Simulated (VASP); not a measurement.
Set up this calculation in VASP 6.6.1, as the native input.

- Task: single point
- Functional: PBE
- Potentials or basis: VASP PAW PBE potentials, release 64 (Mg)
- Cutoff: 520 eV
- k mesh: 16 × 16 × 16
- Occupations: fermi-dirac, width 0.05 eV
- Spin: no spin polarisation
- Dipole correction: no
- Further INCAR settings: ALGO = Normal; EDIFF = 1e-06; NBANDS = 9

The structure of Mg lies in POSCAR:

```
Mg
1.0
   -2.7837081845      2.7837081845      1.4609896469
    2.7837081845     -2.7837081845      1.4609896469
    2.7837081845      2.7837081845     -1.4609896469
Mg
2
Direct
   -0.3750000000     -0.1250000000     -0.2500000000
    0.3750000000      0.1250000000      0.2500000000
```

The input as run:

INCAR

```
SYSTEM = Mg
ALGO = Normal
EDIFF = 1E-6
ENCUT = 520
GGA = PE
ISIF = 2
ISMEAR = -1
LASPH = .TRUE.
LCHARG = .FALSE.
LREAL = .FALSE.
LWAVE = .FALSE.
NBANDS = 9
NELM = 100
PREC = Accurate
SIGMA = 0.05
```

KPOINTS

```
k-points
0
G
  16 16 16
  0 0 0
```

Potentials or basis: VASP PAW PBE potentials, release 64 (Mg).

Launch:

```console
$ cat potpaw_PBE.64/Mg/POTCAR > POTCAR
$ mpirun -np 1 vasp_std > vasp.out
```

It gave:

```yaml
Pressure: 4.2 GPa
Band_gap_on_the_k_mesh: zero (bands 2 and 3 overlap by 5.65 eV)
```

Caveat: the cell stands under pressure.

Wall time 120 s on 1 thread of Intel(R) Xeon(R) Platinum 8488C (Sapphire Rapids) (shared host), peak memory 0.27 GiB.
